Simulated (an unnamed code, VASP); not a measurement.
# Al2BAs3 in VASP and in the unnamed code

```
CELL_PARAMETERS angstrom
3.81278 0.00000 0.00000
-1.90639 3.30196 0.00000
0.00000 0.00000 9.48446
ATOMIC_POSITIONS crystal
B 0.00000 0.00000 0.00651
Al 0.66667 0.33333 0.67771
Al 0.33333 0.66667 0.32304
As 0.66667 0.33333 0.93740
As 0.33333 0.66667 0.57996
As 0.00000 0.00000 0.22538
```

Alike in both runs: task single point; functional PBE; k mesh 12 × 12 × 4; occupations fermi-dirac, width 0.02 eV; no spin polarisation.

|  | VASP | unnamed code |
| --- | --- | --- |
| version | VASP 6.6.1 | unnamed code |
| potentials or method | VASP PAW PBE potentials, release 64 (B, Al, As) | plane waves, PAW |
| plane-wave cutoff (eV) | 520 | 420 |
| valence electrons in the cell | 24 | 54 |

The unnamed code gave:

| Item | Value |
| --- | --- |
| pressure (GPa) | 1.9 |
| traceless stress, the component that is largest in VASP (GPa) | 0.22 |
| rms of the force components (eV/Å) | 0.049 |

Q: What did VASP give for the same quantities?

A: Pressure (GPa): 2.1; traceless stress, the component that is largest in VASP (GPa): 0.25; rms of the force components (eV/Å): 0.052.

Atom by atom the forces differ by 0.011 eV/Å (rms over components). VASP's potentials hold 24 valence electrons a cell and the unnamed code's 54, so a difference there can come from the potentials and not from the codes.

How long it took:

|  | VASP | unnamed code |
| --- | --- | --- |
| wall time | not given | 13 s |
| run on | 1 core | 4 threads |
| processor | AMD EPYC 9R45 (Zen 5) | Arm Neoverse V1 |
| launch command | `mpirun -np 1 vasp_std > vasp.out` | `dft run input.yaml --threads 4 --pin off --max-ram 6451MiB --backend cpu --events-out ev --progress --plain --runs-dir out` |

Each run was timed once on a shared host, so it is rough. A run may also have computed things that aren't shown. The unnamed code was a development build. These times show the scale of the cost.
